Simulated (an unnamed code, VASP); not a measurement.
# Two plane-wave programs on CdSe

The input INCAR:

```
SYSTEM = CdSe
  ALGO = Normal
  EDIFF = 1E-7
  ENCUT = 520
  GGA = PE
  ISIF = 2
  ISMEAR = 0
  LASPH = .TRUE.
  LCHARG = .FALSE.
  LREAL = .FALSE.
  LWAVE = .FALSE.
  NBANDS = 16
  NELM = 100
  PREC = Accurate
  SIGMA = 0.05
```

The input KPOINTS:

```
k-points
0
G
  10 10 10
  0 0 0
```

File POSCAR:

```
CdSe
1.0
    0.0000000000      3.0722361722      2.9801280362
    2.9801280362      0.0000000000      2.9801280362
    2.9801280362      3.0722361722      0.0000000000
Cd Se
1 1
Direct
    0.0000000000      0.0000000000      0.0000000000
    0.7500000000      0.7500000000      0.7500000000
```

Input for the unnamed code:

```yaml
crystal:
  lattice:
    - [0.0, 3.0722361722, 2.9801280362]
    - [2.9801280362, 0.0, 2.9801280362]
    - [2.9801280362, 3.0722361722, 0.0]
  atoms:
    - { symbol: Cd, position: [0.0, 0.0, 0.0] }
    - { symbol: Se, position: [0.75, 0.75, 0.75] }
basis:
  ecutwfc: 420
kpoints:
  mp_grid: { grid: [10, 10, 10] }
hamiltonian:
  xc: pbe
scf:
  occupations: { method: gaussian, width: 0.05 }
output:
  forces: true
  stress: true
  eigenvalues: true
```

Alike in both runs: task single point; functional PBE; k mesh 10 × 10 × 10; occupations gaussian, width 0.05 eV; no spin polarisation.

```csv
,VASP,unnamed code
version,VASP 6.6.1,unnamed code
potentials or method,"VASP PAW PBE potentials, release 64 (Cd, Se)","scalar-relativistic, plane waves, PAW"
plane-wave cutoff (eV),520,420
valence electrons in the cell,18,36
```

|  | VASP | unnamed code | unnamed code less VASP |
| --- | --- | --- | --- |
| gap on the k mesh at the Fermi level (eV) | 0.64 | 0.63 | -0.002 |
| least direct gap on the mesh (eV) | 0.64 | 0.63 | -0.002 |
| pressure (GPa) | 5.0 | 4.7 | -0.36 |
| traceless stress, the component that is largest in VASP (GPa) | -0.28 | -0.28 | -0.008 |

VASP's potentials hold 18 valence electrons a cell and the unnamed code's 36, so a difference there can come from the potentials and not from the codes.

How long it took:

- unnamed code: 18 s of wall time on 1 thread (processor not recorded), started by `dft run input.yaml --threads 1 --pin off --max-ram 1331MiB --backend cpu --events-out ev --progress --plain --runs-dir out`.

Each time is that of a single run on a shared host, so it is rough. A run may also have computed things that aren't shown. The unnamed code was a development build.
